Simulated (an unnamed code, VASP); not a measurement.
## Ag: VASP beside the unnamed code

```
Ag
1.0
     0.00000    2.00457    2.00457
     2.00457    0.00000    2.00457
     2.00457    2.00457    0.00000
Ag
1
Direct
  0.00000 0.00000 0.00000
```

Alike in both runs: functional LDA; k mesh 8 × 8 × 8; occupations gaussian, width 0.1 eV; no spin polarisation.

The unnamed code relaxed the structure, and its values are those at the end. VASP's run is a single point on that final structure, the one shown.

```csv
,VASP,unnamed code
version,VASP 6.6.1,unnamed code
potentials or method,"VASP PAW LDA potentials, release 64 (Ag), cutoff 520 eV","scalar-relativistic, plane waves, PAW"
valence electrons in the cell,11,19
```

The unnamed code gave:

```
gap on the k mesh at the Fermi level (eV) : none
pressure (GPa)                            : -0.1
```

Question: What did VASP give for the same quantities?

Answer: gap on the k mesh at the Fermi level (eV): none; pressure (GPa): 0.1.

LDA's correlation is that of Perdew and Zunger in VASP and of Perdew and Wang (1992) in the unnamed code. A gap of «none» marks a metal or a gap that the smearing closes. VASP's potentials hold 11 valence electrons a cell and the unnamed code's 19, so a difference there can come from the potentials and not from the codes.

Run times:

|  | VASP | unnamed code |
| --- | --- | --- |
| wall time | not given | 1.2 s |
| run on | 1 core | 4 threads |
| processor | Intel Xeon 8259CL | Arm Neoverse V2 |
| launch command | `mpirun -np 1 vasp_std > vasp.out` | `dft run input.yaml --threads 4 --pin off --max-ram 10240MiB --backend cpu --events-out ev --progress --plain --runs-dir out` |

Each run was timed once on a host shared with other jobs, which can slow it. The unnamed code's time covers its whole relaxation, of 5 steps. The unnamed code was a development build. These times show the scale of the cost.
